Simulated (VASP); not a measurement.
Wanted: the native input for a VASP 6.6.1 run.

* Task: relaxation of cell and atoms
* Functional: r2SCAN
* Potentials or basis: VASP PAW PBE potentials, release 64 (Mg, F)
* Cutoff: 660 eV
* k mesh: 6 × 6 × 8
* Occupations: fermi-dirac, width 0.02 eV
* Spin: no spin polarisation
* Dipole correction: no
* Further INCAR settings: ALGO = Normal; EDIFF = 1e-07; IBRION = 2; EDIFFG = -0.005; NSW = 80; ISIF = 3

The system is MgF2.

```
Mg F
1.0
     4.69760    0.00000    0.00000
     0.00000    4.69760    0.00000
     0.00000    0.00000    3.09307
Mg F
2 4
Direct
  0.00000 0.00000 0.00000
  0.50000 0.50000 0.50000
  0.30356 0.30356 0.00000
  0.19644 0.80356 0.50000
  0.69644 0.69644 0.00000
  0.80356 0.19644 0.50000
```

The input as run:

POSCAR

```
MgF2
1.0
    4.6975999816      0.0000000000      0.0000000000
    0.0000000000      4.6975999816      0.0000000000
    0.0000000000      0.0000000000      3.0930660499
Mg F
2 4
Direct
    0.0000000000      0.0000000000      0.0000000000
    0.5000000000      0.5000000000      0.5000000000
    0.3035644567      0.3035644567      0.0000000000
    0.1964355433      0.8035644567      0.5000000000
    0.6964355433      0.6964355433      0.0000000000
    0.8035644567      0.1964355433      0.5000000000
```

INCAR.step1

```
PREC = Accurate
ENCUT = 660
ISMEAR = -1
SIGMA = 0.02
LREAL = F
LASPH = T
NELM = 120
GGA = PE
ALGO = Normal
EDIFF = 1E-5
LWAVE = T
LCHARG = F
GGA_COMPAT = F
IBRION = 2
ISIF = 3
EDIFFG = -0.005
NELMIN = 4
NSW = 100
```

INCAR.step2

```
PREC = Accurate
ENCUT = 660
EDIFF = 1E-7
ISMEAR = -1
SIGMA = 0.02
LREAL = F
LASPH = T
NELM = 120
ALGO = Normal
ISIF = 3
LWAVE = F
LCHARG = F
METAGGA = R2SCAN
LMIXTAU = T
IBRION = 2
NSW = 80
EDIFFG = -0.005
ISTART = 1
GGA_COMPAT = F
NELMIN = 4
```

KPOINTS

```
Automatic mesh
0
Gamma
  6 6 8
```

Potentials or basis: VASP PAW PBE potentials, release 64 (Mg, F).

Launch:

```sh
$ cat potpaw_PBE.64/Mg/POTCAR potpaw_PBE.64/F/POTCAR > POTCAR
$ cp INCAR.step1 INCAR
$ mpirun -np 1 vasp_std > vasp.out
$ cp INCAR.step2 INCAR
$ mpirun -np 1 vasp_std > vasp.out
```

It gave:

```yaml
Relaxed_volume: 10.70 Å³/atom
Relaxed_cell: a = 4.601 Å, b = 4.601 Å, c = 3.033 Å, α = 90.00°, β = 90.00°, γ = 90.00°
Space_group_after_relaxing_to_0.1_Å: P4_2/mnm (No. 136)
Energy_gained_by_relaxing: 13.2 meV/atom
Ionic_steps: 5
Pressure_after_relaxing: 0.0 GPa
Band_gap_on_the_k_mesh: 8.13 eV
```

Caveat: the PAW data sets were made with another functional, which shifts forces and pressure a little.

Wall time 30 min on 1 thread of Oxide Virtual Turin-like Processor, with other jobs on the host, peak memory 0.25 GiB.
